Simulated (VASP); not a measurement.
A run of VASP 6.6.1:

INCAR

```
PREC = Accurate ; ENCUT = 520
EDIFF = 1E-6 ; ISMEAR = 0
SIGMA = 0.1 ; LREAL = False
LASPH = True ; NELM = 100
ALGO = Normal ; ISIF = 2
LWAVE = False ; LCHARG = False
GGA = PE ; NBANDS = 30
```

The input KPOINTS:

```
Automatic mesh
0
Gamma
  4 2 1
```

The input POSCAR:

```
SiTe
1.0
    1.9185821204     -3.3230817109      0.0000000000
   -5.7557463610     -3.3230817110      0.0000000000
    0.0000000000      0.0000000000    -12.2493441134
Si Te
4 4
Direct
    0.0000000000      0.0000000000      0.1855960448
    0.5000000000      0.5000000000      0.1855960448
    0.0000000000      0.0000000000      0.8144039552
    0.5000000000      0.5000000000      0.8144039552
    0.5000000000      0.8333333333      0.3102242574
    1.0000000000      0.3333333333      0.3102242574
    1.0000000000      0.6666666667      0.6897757426
    0.5000000000      0.1666666667      0.6897757426
```

Potentials or basis: VASP PAW PBE potentials, release 64 (Si, Te).

The run is started by

```sh
$ cat potpaw_PBE.64/Si/POTCAR potpaw_PBE.64/Te/POTCAR > POTCAR
$ mpirun -np 1 vasp_std > vasp.out
```

Hardware: 1 thread of Intel(R) Xeon(R) Platinum 8375C CPU @ 2.90GHz (Ice Lake), with other jobs on the host.

Q: Estimate the wall time of this run.

A: Run time: 120 s on 1 thread of Intel(R) Xeon(R) Platinum 8375C CPU @ 2.90GHz (Ice Lake), with other jobs on the host, peak memory 0.37 GiB. Counts: scf iterations 14, k points 6.
